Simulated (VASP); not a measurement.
Set up this calculation in VASP 6.6.1, as the native input.

| Item | Value |
| --- | --- |
| Task | single point |
| Functional | PBEsol |
| Potentials or basis | VASP PAW PBE potentials, release 64 (B, As) |
| Cutoff | 500 eV |
| k mesh | 4 × 4 × 4 |
| Occupations | gaussian, width 0.01 eV |
| Spin | no spin polarisation |
| Dipole correction | no |
| Further INCAR settings | ALGO = Normal; EDIFF = 1e-06; NBANDS = 11 |

The structure of BAs (gw) lies in POSCAR:

```
BAs
1.0
    0.0157391934      2.3757699099      2.3600307165
    2.3757699099      0.0157391934      2.3600307165
    2.3915091033      2.3915091033      0.0000000000
B As
1 1
Direct
    0.0006691467      0.0006691467     -0.0006691467
    0.2493308533      0.2493308533      0.2506691467
```

The input as run:

INCAR

```
  PREC = Accurate
  ENCUT = 500
  EDIFF = 1E-6
  ISMEAR = 0
  SIGMA = 0.01
  LREAL = F
  LASPH = T
  NELM = 120
  ALGO = Normal
  ISIF = 2
  LWAVE = F
  LCHARG = F
  GGA = PS
  NBANDS = 11
  GGA_COMPAT = F
```

KPOINTS

```
regular mesh
0
Gamma
  4 4 4
```

Potentials or basis: VASP PAW PBE potentials, release 64 (B, As).

Launch:

```bash
$ cat potpaw_PBE.64/B/POTCAR potpaw_PBE.64/As/POTCAR > POTCAR
$ mpirun -np 1 vasp_std > vasp.out
```

It gave:

- Pressure: 4.1 GPa
- Largest force: 0.003 eV/Å
- Band gap on the k mesh: 1.04 eV, indirect (least direct gap 3.12 eV)

Caveat: the k points lie up to 0.58 Å⁻¹ apart; the PAW data sets were made with another functional, which shifts forces and pressure a little.

Run time: 8.9 s on 1 thread of Intel Xeon 8259CL, on a shared host, peak memory 0.14 GiB.
